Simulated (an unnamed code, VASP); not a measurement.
Two plane-wave programs on Ru2Rh

```
Ru Rh
1.0
     2.74774    0.00000    0.00000
    -1.37387    2.37961    0.00000
     0.00000    0.00000   12.77149
Ru Rh
4 2
Direct
  0.33333 0.66667 0.58047
  0.66667 0.33333 0.08047
  0.33333 0.66667 0.91953
  0.66667 0.33333 0.41953
  0.33333 0.66667 0.25000
  0.66667 0.33333 0.75000
```

Change from the starting cell: species swapped into the WS2 type (P6_3/mmc, No. 194).

Alike in both runs: functional PBE; k mesh 6 × 6 × 2; occupations gaussian, width 0.1 eV; no spin polarisation.

The unnamed code relaxed the structure, and its values are those at the end. VASP's run is a single point on that final structure, the one shown.

|  | VASP | unnamed code |
| --- | --- | --- |
| version | VASP 6.6.1 | unnamed code |
| potentials or method | VASP PAW PBE potentials, release 64 (Ru_pv, Rh_pv) | scalar-relativistic, plane waves, PAW |
| plane-wave cutoff (eV) | 520 | 420 |
| valence electrons in the cell | 86 | 98 |

The unnamed code gave:

* gap on the k mesh at the Fermi level (eV): none
* pressure (GPa): 0.0
* rms of the force components (eV/Å): 0.001

Q: Which values does VASP return?

A: gap on the k mesh at the Fermi level (eV): none; pressure (GPa): 0.0; rms of the force components (eV/Å): 0.004.

A gap of «none» marks a metal or a gap that the smearing closes. With one functional, cell and mesh, what is left measures potentials, basis and numerics. VASP's potentials hold 86 valence electrons a cell and the unnamed code's 98, so a difference there can come from the potentials and not from the codes.

The k mesh is coarse, so the values compare programs but aren't converged.

Time and hardware:

- unnamed code: 81 s of wall time on 1 thread of an AMD EPYC (Zen 3), started by `dft run input.yaml --threads 1 --pin off --max-ram 2560MiB --backend cpu --events-out ev --progress --plain --runs-dir out`.

Each run was timed once on a host shared with other jobs, which can slow it. The unnamed code's time covers its whole relaxation, of 11 steps. The unnamed code was a development build. These times show the scale of the cost.
